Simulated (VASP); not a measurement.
Crystal: Ag.

```
Ag
1.0
    -1.62298    1.62298    1.62298
     1.62298   -1.62298    1.62298
     1.62298    1.62298   -1.62298
Ag
1
Direct
  0.00000 0.00000 0.00000
```

This isn't the form of Ag at room conditions, which is fcc.

| Property | Result |
| --- | --- |
| Program | VASP 6.6.1 |
| Task | relaxation of cell and atoms |
| Functional | LDA |
| Potentials or basis | VASP PAW LDA potentials, release 64 (Ag) |
| Cutoff | 500 eV |
| k mesh | 18 × 18 × 18 |
| Occupations | gaussian, width 0.1 eV |
| Spin | no spin polarisation |

At the start: pressure -6.5 GPa; volume 17.10 Å³/atom.

Question: Where does the relaxation end?

Answer: Over 6 steps the energy falls by 21.2 meV/atom and the volume is 16.13 Å³/atom (-5.7 %); space group Im-3m (No. 229, to 0.1 Å) before and after.

The path:
```csv
step,energy change (eV),largest force (eV/Å),pressure (GPa),volume (Å³)
1,0.0000,0.0000,-6.53,17.10
2,-0.0074,0.0000,6.65,15.43
3,-0.0212,0.0000,-0.04,16.13
4,-0.0212,0.0000,0.11,16.11
5,-0.0212,0.0000,-0.06,16.14
6,-0.0212,0.0000,-0.01,16.13
```

Final structure:
```xyz
1
Lattice="-1.5917 1.5917 1.5917 1.5917 -1.5917 1.5917 1.5917 1.5917 -1.5917" Properties=species:S:1:pos:R:3 pbc="T T T"
Ag    3.1833    0.0000    0.0000
```

Time and hardware: the LDA cell relaxation behind this took 1.8 min of wall time on one MPI rank of Intel Xeon 8481C. Launch command: `mpirun -np 1 vasp_std > vasp.out`. The host was shared with other jobs, which can slow a run.
